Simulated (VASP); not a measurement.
# Cs (Im-3m) in VASP: further runs, part 2 of 2

VASP 6.6.1. The steps go on from the part before.

## (4) Single point, PBE

The input, INCAR:

```
SYSTEM = Cs
PREC = Accurate
ENCUT = 520
EDIFF = 1E-6
ISMEAR = -1
SIGMA = 0.05
LREAL = .FALSE.
LASPH = .TRUE.
NELM = 100
ALGO = Normal
ISIF = 2
LWAVE = .FALSE.
LCHARG = .FALSE.
GGA = PE
NBANDS = 10
```

The input, KPOINTS:

```
regular mesh
0
G
  7 7 7
  0 0 0
```

The input, POSCAR:

```
Cs
1.0
   -3.0225000000      3.0225000000      3.0225000000
    3.0225000000     -3.0225000000      3.0225000000
    3.0225000000      3.0225000000     -3.0225000000
Cs
1
Direct
    0.0000000000      0.0000000000      0.0000000000
```

Potentials or basis: VASP PAW PBE potentials, release 64 (Cs_sv).

Launch:

```console
$ cat potpaw_PBE.64/Cs_sv/POTCAR > POTCAR
$ mpirun -np 1 vasp_std > vasp.out
```

OUTCAR:

```text
SYSTEM = Cs
   PREC = Accurate
   ENCUT = 520
   EDIFF = 1E-6
   ISMEAR = -1
   LREAL = .FALSE.
   LASPH = .TRUE.
   NELM = 100
   ISIF = 2
   GGA = PE

 ion  position               nearest neighbor table
   1  0.000  0.000  0.000-

  LATTYP: Found a body centered cubic cell.
 ALAT       =     6.0450000000

  Lattice vectors:

 A1 = (  -3.0225000000,   3.0225000000,   3.0225000000)
 A2 = (   3.0225000000,  -3.0225000000,   3.0225000000)
 A3 = (   3.0225000000,   3.0225000000,  -3.0225000000)

Analysis of symmetry for initial positions (statically):
=====================================================================
 Subroutine PRICEL returns:
 Original cell was already a primitive cell.

 Routine SETGRP: Setting up the symmetry group for a
 body centered cubic supercell.

 Subroutine GETGRP returns: Found 48 space group operations
 (whereof 48 operations were pure point group operations)
 out of a pool of 48 trial point group operations.

The static configuration has the point symmetry O_h .

Analysis of symmetry for dynamics (positions and initial velocities):
=====================================================================
 Subroutine PRICEL returns:
 Original cell was already a primitive cell.

 Routine SETGRP: Setting up the symmetry group for a
 body centered cubic supercell.

 Subroutine GETGRP returns: Found 48 space group operations
 (whereof 48 operations were pure point group operations)
 out of a pool of 48 trial point group operations.

The dynamic configuration has the point symmetry O_h .

 Subroutine INISYM returns: Found 48 space group operations
 (whereof 48 operations are pure point group operations),
 and found     1 'primitive' translations

----------------------------------------------------------------------------------------

                                     Primitive cell

  volume of cell :     110.4483

  direct lattice vectors                    reciprocal lattice vectors
    -3.022500000  3.022500000  3.022500000     0.000000000  0.165425972  0.165425972
     3.022500000 -3.022500000  3.022500000     0.165425972  0.000000000  0.165425972
     3.022500000  3.022500000 -3.022500000     0.165425972  0.165425972  0.000000000

  length of vectors
     5.235123566  5.235123566  5.235123566     0.233947653  0.233947653  0.233947653

  position of ions in fractional coordinates (direct lattice)
     0.000000000  0.000000000  0.000000000

  ion indices of the primitive-cell ions
   primitive index   ion index
                 1           1

----------------------------------------------------------------------------------------

 KPOINTS: regular mesh

Automatic generation of k-mesh.
 Grid dimensions read from file:
 generate k-points for:    7    7    7

 Generating k-lattice:

  Cartesian coordinates                     Fractional coordinates (reciprocal lattice)
     0.000000000  0.023632282  0.023632282     0.142857143  0.000000000  0.000000000
     0.023632282  0.000000000  0.023632282     0.000000000  0.142857143  0.000000000
     0.023632282  0.023632282  0.000000000     0.000000000  0.000000000  0.142857143

  Length of vectors
     0.033421093  0.033421093  0.033421093

  Shift w.r.t. Gamma in fractional coordinates (k-lattice)
     0.000000000  0.000000000  0.000000000

 Subroutine IBZKPT returns following result:
 ===========================================

 Found     20 irreducible k-points:

 Following reciprocal coordinates:
            Coordinates               Weight
  0.000000  0.000000  0.000000      1.000000
  0.142857  0.000000  0.000000     12.000000
  0.285714  0.000000  0.000000     12.000000
  0.428571  0.000000  0.000000     12.000000
  0.142857  0.142857  0.000000     24.000000
  0.285714  0.142857  0.000000     48.000000
[... 12 lines left out ...]
 -0.428571 -0.428571  0.285714      8.000000
 -0.428571  0.428571  0.428571      6.000000
   k-points           NKPTS =     20   k-points in BZ     NKDIM =     20   number of bands    NBANDS=     10
   number of dos      NEDOS =    301   number of ions     NIONS =      1
   total plane-waves  NPLWV =  64000
   dimension x,y,z NGX =    40 NGY =   40 NGZ =   40
   dimension x,y,z NGXF=    80 NGYF=   80 NGZF=   80
   ions per type =               1
   NGX,Y,Z   is equivalent  to a cutoff of  12.70, 12.70, 12.70 a.u.
   NGXF,Y,Z  is equivalent  to a cutoff of  25.40, 25.40, 25.40 a.u.
 SYSTEM =  Cs
   PREC   = accura    normal or accurate (medium, high low for compatibility)
   ISTART =      0    job   : 0-new  1-cont  2-samecut
   ICHARG =      2    charge: 1-file 2-atom 10-const
   ISPIN  =      1    spin polarized calculation?
   LNONCOLLINEAR =      F non collinear calculations
   LSORBIT =      F    spin-orbit coupling
   LASPH  =      T    aspherical Exc in radial PAW
   ENCUT  =  520.0 eV  38.22 Ry    6.18 a.u.   9.73  9.73  9.73*2*pi/ulx,y,z
   NELM   =    100;   NELMIN=  2; NELMDL= -5     # of ELM steps
   EDIFF  = 0.1E-05   stopping-criterion for ELM
   LREAL  =      F    real-space projection
   EDIFFG = 0.1E-04   stopping-criterion for IOM
   NSW    =      0    number of steps for IOM
   IBRION =     -1    ionic relax: 0-MD 1-quasi-New 2-CG
   NFREE  =      0    steps in history (QN), initial steepest desc. (CG)
   ISIF   =      2    stress and relaxation
   ISYM   =      2    0-nonsym 1-usesym 2-fastsym
   POTIM  = 0.5000    time-step for ionic-motion
   TEBEG  =    0.0;   TEEND  =   0.0 temperature during run
   PSTRESS=    0.0 pullay stress
   NELECT =       9.0000    total number of electrons
   NUPDOWN=      -1.0000    fix difference up-down
   EMIN   =  10.00;   EMAX   =-10.00  energy-range for DOS
   EFERMI =   0.00;   METHOD = LEGACY
   ISMEAR =    -1;   SIGMA  =   0.05  broadening in eV -4-tet -1-fermi 0-gaus
   EFERMI_NEDOS =   21; number of points for ismear=-14 and -15
   IALGO  =     38    algorithm
   IMIX   =      4    mixing-type and parameters
     AMIX     =   0.40;   BMIX     =  1.00
     AMIX_MAG =   1.60;   BMIX_MAG =  1.00
  volume/ion in A,a.u.               =     110.45       745.34
  Fermi-wavevector in a.u.,A,eV,Ry     =   0.709746  1.341225  6.853782  0.503739
  Thomas-Fermi vector in A             =   1.796409
   LORBIT       =      0    0 simple, 1 ext, 2 COOP (PROOUT), +10 PAW based schemes
   GGA     = PE    functional components
   LHFCALC =     F    Hartree Fock is set to
   AEXX    =    0.0000 exact exchange contribution
   IVDW    =     0    specifies the selected vdW correction
   LEPSILON=     F    determine dielectric tensor
   LRPA    =     F    only Hartree local field effects (RPA)
 non-spin polarized calculation
  energy-cutoff  :      520.00
  volume of cell :      110.45
 maximum number of plane-waves:      3043
   NGX = 19   NGY = 19   NGZ = 19

 number of electron       8.9999998 magnetization

 Free energy of the ion-electron system (eV)
  ---------------------------------------------------
  ext. energy  EPLUGINS =         0.00000000
  ---------------------------------------------------
  free energy    TOTEN  =        -0.85564467 eV

  energy without entropy =       -0.84493206  energy(sigma->0) =       -0.85028836

 E-fermi :   0.5653     XC(G=0):  -5.5099

 val. band max:        0.5571456714   @ k =  -0.2857   0.4286   0.1429
 cond. band min:       0.6219043286   @ k =  -0.4286   0.4286   0.1429
 fundamental gap:      0.0647586572
 Fermi energy:         0.5652797577

 k-point     1 :       0.0000    0.0000    0.0000
  band No.  band energies     occupation
      1     -23.2803      2.00000
      2     -10.0167      2.00000
      3     -10.0167      2.00000
      4     -10.0167      2.00000
      5      -1.1627      2.00000
      6       3.0742      0.00000
      7       3.0742      0.00000
      8       3.0742      0.00000
      9       3.9596      0.00000
     10       3.9596      0.00000

 k-point     2 :       0.1429    0.0000    0.0000
  band No.  band energies     occupation
      1     -23.2788      2.00000
      2     -10.0474      2.00000
      3     -10.0265      2.00000
      4     -10.0167      2.00000
      5      -0.9309      2.00000
      6       2.8164      0.00000
      7       2.8444      0.00000
      8       3.3097      0.00000
      9       3.7309      0.00000
     10       3.9281      0.00000
[... 222 lines left out ...]
 k-point    20 :      -0.4286    0.4286    0.4286
  band No.  band energies     occupation
      1     -23.2664      2.00000
      2     -10.1277      2.00000
      3     -10.1224      2.00000
      4     -10.1224      2.00000
      5       1.1579      0.00001
      6       1.2448      0.00000
      7       3.3613      0.00000
      8       3.4605      0.00000
      9       3.4605      0.00000
     10       4.9184      0.00000

------------------------ aborting loop because EDIFF is reached ----------------------------------------

  FORCE on cell =-STRESS in cart. coord.  units (eV):
  Direction    XX          YY          ZZ          XY          YZ          ZX
  --------------------------------------------------------------------------------------
  -------------------------------------------------------------------------------------
  Total        0.0787244      0.0787244      0.0787244      0.0000000      0.0000000     -0.0000000
  in kB        1.1419871      1.1419871      1.1419871      0.0000000      0.0000000     -0.0000000
  external PRESSURE =       1.1419871 kB  Pullay stress =       0.0000000 kB

 VOLUME and BASIS-vectors are now :
 -----------------------------------------------------------------------------
  energy-cutoff  :      520.00
  volume of cell :      110.45
      direct lattice vectors                 reciprocal lattice vectors
    -3.022500000  3.022500000  3.022500000     0.000000000  0.165425972  0.165425972
     3.022500000 -3.022500000  3.022500000     0.165425972  0.000000000  0.165425972
     3.022500000  3.022500000 -3.022500000     0.165425972  0.165425972  0.000000000

 POSITION                                       TOTAL-FORCE (eV/Angst)
 -----------------------------------------------------------------------------------
      0.00000      0.00000      0.00000         0.000000     -0.000000      0.000000
 -----------------------------------------------------------------------------------
    total drift:                               -0.000000     -0.000000     -0.000000

  FREE ENERGIE OF THE ION-ELECTRON SYSTEM (eV)
  ---------------------------------------------------
  free  energy   TOTEN  =        -0.8556446710 eV

  energy  without entropy=       -0.8449320569  energy(sigma->0) =       -0.85028836
```

OSZICAR:

```text
N       E                     dE             d eps       ncg     rms          rms(c)
DAV:   1     0.533932539421E+02    0.53393E+02   -0.29059E+03   400   0.631E+02
DAV:   2     0.438050071978E+01   -0.49013E+02   -0.47747E+02   550   0.108E+02
DAV:   3    -0.778367778249E+00   -0.51589E+01   -0.51529E+01   460   0.407E+01
DAV:   4    -0.854044055284E+00   -0.75676E-01   -0.75651E-01   476   0.584E+00
DAV:   5    -0.854466604098E+00   -0.42255E-03   -0.42252E-03   564   0.424E-01    0.133E-01
DAV:   6    -0.854735925138E+00   -0.26932E-03   -0.15252E-03   486   0.188E-01    0.898E-02
DAV:   7    -0.855530491336E+00   -0.79457E-03   -0.34393E-03   440   0.292E-01    0.384E-02
DAV:   8    -0.855643927830E+00   -0.11344E-03   -0.13566E-04   442   0.730E-02    0.397E-03
DAV:   9    -0.855645515802E+00   -0.15880E-05   -0.33589E-06   628   0.993E-03    0.280E-03
DAV:  10    -0.855644671026E+00    0.84478E-06   -0.71973E-07   420   0.451E-03
   1 F= -.85564467E+00 E0= -.85028836E+00  d E =-.107126E-01
```

stdout:

```text
POSCAR found type information on POSCAR Cs
 POSCAR found :  1 types and       1 ions
 scaLAPACK will be used
 LDA part: xc-table for (Slater+PW92), standard interpolation
 POSCAR, INCAR and KPOINTS ok, starting setup
 FFT: planning ... GRIDC
 FFT: planning ... GRID_SOFT
 FFT: planning ... GRID
 WAVECAR not read
 entering main loop
```

Run time: 9.5 s. Hardware: 1 thread of Intel Xeon 6975P-C (Granite Rapids), shared host; peak memory 0.23 GiB.

Results:

- Free energy: -0.8556 eV
- Pressure: 0.1 GPa
- Band gap on the k mesh: zero (an odd number of electrons rules out a gap without spin polarisation)

Caveat: spin-orbit coupling is left out, which moves the levels of the heavy elements.

## (5) The runs side by side

| k mesh | gap on the mesh (eV) | pressure (GPa) |
| --- | --- | --- |
| 3 × 3 × 3 | none | 0.0 |
| 4 × 4 × 4 | none | 0.1 |
| 7 × 7 × 7 | none | 0.1 |

Alike in all rows: task single point; level PBE; potentials or basis VASP PAW PBE potentials, release 64 (Cs_sv); no spin polarisation; cell as given; cutoff (eV) 520; smearing fermi-dirac 0.05 eV.

Caveats: some runs use coarse meshes; spin-orbit coupling is left out, which moves the levels of the heavy elements.

Total energies depend on the potentials used, so only differences within one code and one set of settings carry meaning.

The gap in the log of VASP goes by the Fermi energy; the results here count the filled bands.